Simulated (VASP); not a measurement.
Runs of VASP 6.6.1 on CoSi2. The structure is that of space group Fm-3m (No. 225), or close to it. The cells are those of the table. 

| cell | gap on the mesh (eV) | pressure (GPa) |
| --- | --- | --- |
| a = 3.714, b = 3.714, c = 5.552 Å, 6 atoms | none | -3.7 |
| a = 3.715, b = 3.715, c = 5.472 Å, 6 atoms | none | -1.2 |
| a = 3.742, b = 3.742, c = 5.392 Å, 6 atoms | none | -1.3 |
| a = 3.777, b = 3.777, c = 5.233 Å, 6 atoms | none | 1.0 |
| a = 3.771, b = 3.771, c = 5.233 Å, 6 atoms | none | 1.7 |
| a = 3.757, b = 3.757, c = 5.313 Å, 6 atoms | none | 0.1 |
| a = 3.728, b = 3.728, c = 5.472 Å, 6 atoms | none | (c) |
| a = 3.735, b = 3.735, c = 5.392 Å, 6 atoms | none | (a) |
| a = 3.695, b = 3.695, c = 5.552 Å, 6 atoms | none | (b) |

Alike in all rows: task single point; level PBEsol; potentials or basis VASP PAW PBE potentials, release 64 (Co, Si); no spin polarisation; k mesh 10 × 10 × 8; cutoff (eV) 520; smearing gaussian 0.1 eV.

Estimate the missing entries.

(a) -0.5; (b) -1.8; (c) -2.5.

Caveats: the PAW data sets were made with another functional, which shifts forces and pressure a little; the run has no spin polarisation; the stress differs along the axes, from -7 to -2 GPa (at least some runs); the stress differs along the axes, from -6 to 0 GPa (at least some runs).

A gap of «none» marks levels without a gap at the run's occupations.

Run times: 9 timed runs behind this (PBEsol single point; inputs of 6 atoms) took 1.8 to 4.9 min of wall time each (median 2 min), on one MPI rank of AMD EPYC 9R45 (Zen 5) or Intel Xeon 8259CL. Launch command: `mpirun -np 1 vasp_std > vasp.out`. The hosts were shared with other jobs.
